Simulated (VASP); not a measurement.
The system is W.

```
CELL_PARAMETERS angstrom
5.08300 0.00000 0.00000
0.00000 5.08300 0.00000
0.00000 0.00000 5.08300
ATOMIC_POSITIONS crystal
W 0.50000 0.25000 0.00000
W 0.50000 0.75000 0.00000
W 0.75000 0.00000 0.50000
W 0.25000 0.00000 0.50000
W 0.00000 0.50000 0.75000
W 0.00000 0.50000 0.25000
W 0.50000 0.50000 0.50000
W 0.00000 0.00000 0.00000
```

```yaml
Program: VASP 6.6.1
Task: relaxation of cell and atoms
Functional: PBEsol
Dispersion: D4
Potentials_or_basis: VASP PAW PBE potentials, release 64 (W_sv)
Cutoff: 600 eV
k_mesh: 5 × 5 × 5
Occupations: fermi-dirac, width 0.05 eV
Spin: no spin polarisation
```

At the start: pressure -12.2 GPa; volume 16.42 Å³/atom.

How do energy, volume and symmetry change on relaxing?

Over 7 steps the energy falls by 25.4 meV/atom and the volume is 15.77 Å³/atom (-3.9 %); space group Pm-3n (No. 223, to 0.1 Å) before and after.

Step by step:
```
step  energy change (eV)  largest force (eV/Å)  pressure (GPa)  volume (Å³)
   1              0.0000                0.0000          -12.16       131.33
   2              2.8759                0.0000           65.28       109.05
   3             -0.2022                0.0000           -0.89       126.50
   4             -0.2032                0.0000           -0.12       126.22
   5             -0.2030                0.0000            0.12       126.12
   6             -0.2030                0.0000           -0.38       126.30
   7             -0.2032                0.0000            0.02       126.16
```

Final structure:
```xyz
8
Lattice="5.0154 0.0000 0.0000 0.0000 5.0154 0.0000 0.0000 0.0000 5.0154" Properties=species:S:1:pos:R:3 pbc="T T T"
W     2.5077    1.2539    0.0000
W     2.5077    3.7616    0.0000
W     3.7616    0.0000    2.5077
W     1.2539    0.0000    2.5077
W     0.0000    2.5077    3.7616
W     0.0000    2.5077    1.2539
W     2.5077    2.5077    2.5077
W     0.0000    0.0000    0.0000
```

Caveat: the PAW data sets were made with another functional, which shifts forces and pressure a little.

Timing: the PBEsol+D4 cell relaxation behind this (8 atoms in its input) took 9.2 min of wall time on one MPI rank of virtual AMD Turin. The command was `mpirun -np 1 vasp_std > vasp.out`. The host was shared, so the time is rough.
